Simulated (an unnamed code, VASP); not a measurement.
## One calculation of CdBi3O, two programs

The input INCAR:

```
ALGO = Normal ; EDIFF = 1E-6
ENCUT = 700 ; GGA = PE
GGA_COMPAT = False ; ISIF = 2
ISMEAR = 0 ; LASPH = True
LCHARG = False ; LREAL = False
LWAVE = False ; NBANDS = 44
NELM = 120 ; PREC = Accurate
SIGMA = 0.1
```

The input KPOINTS:

```
k-points
0
Gamma
  4 4 4
```

POSCAR

```
CdBi3O
1.0
    4.5272872900      0.0000000000      0.0000000000
    0.0000000000      4.5272872900      0.0000000000
    0.0000000000      0.0000000000      7.4219264700
Cd Bi O
1 3 1
Direct
    0.0000000000      0.0000000000      0.5000000000
    0.0000000000      0.0000000000      0.7836682200
    0.0000000000      0.0000000000      0.2163317800
    0.5000000000      0.5000000000      0.0000000000
    0.0000000000      0.0000000000      0.0000000000
```

Input for the unnamed code:

```yaml
crystal:
  lattice:
    - [4.52728729, 0.0, 0.0]
    - [0.0, 4.52728729, 0.0]
    - [0.0, 0.0, 7.42192647]
  atoms:
    - { symbol: Cd, position: [0.0, 0.0, 0.5] }
    - { symbol: Bi, position: [0.0, 0.0, 0.78366822] }
    - { symbol: Bi, position: [0.0, 0.0, 0.21633178] }
    - { symbol: Bi, position: [0.5, 0.5, 0.0] }
    - { symbol: O, position: [0.0, 0.0, 0.0] }
basis:
  ecutwfc: 420
kpoints:
  mp_grid: { grid: [4, 4, 4] }
hamiltonian:
  xc: pbe
scf:
  occupations: { method: gaussian, width: 0.1 }
  lower_state_search: "off"
output:
  forces: true
  stress: true
  eigenvalues: true
```

Alike in both runs: task single point; functional PBE; k mesh 4 × 4 × 4; occupations gaussian, width 0.1 eV; no spin polarisation.

```csv
,VASP,unnamed code
version,VASP 6.6.1,unnamed code
potentials or method,"VASP PAW PBE potentials, release 64 (Cd_sv_GW, Bi_d, O)","scalar-relativistic, plane waves, PAW"
plane-wave cutoff (eV),700,420
valence electrons in the cell,71,71
```

The unnamed code gave:

| Quantity | Value |
| --- | --- |
| gap on the k mesh at the Fermi level (eV) | none |
| rms of the force components (eV/Å) | 3.767 |

Question: What did VASP give for the same quantities?

Answer: gap on the k mesh at the Fermi level (eV): none; rms of the force components (eV/Å): 3.035.

Atom by atom the forces differ by 0.732 eV/Å (rms over components). A gap of «none» marks a metal or a gap that the smearing closes. With one functional, cell and mesh, what is left measures potentials, basis and numerics.

Neither program's run includes spin-orbit coupling.

Run times:

- unnamed code: 8.2 s of wall time on 1 thread of an Intel Xeon at 2.7 GHz, started by `dft run input.yaml --threads 1 --pin off --max-ram 2560MiB --backend cpu --events-out ev --progress --plain --runs-dir out`.

Each time is that of a single run on a shared host, so it is rough. A run may also have computed things that aren't shown. The unnamed code was a development build.
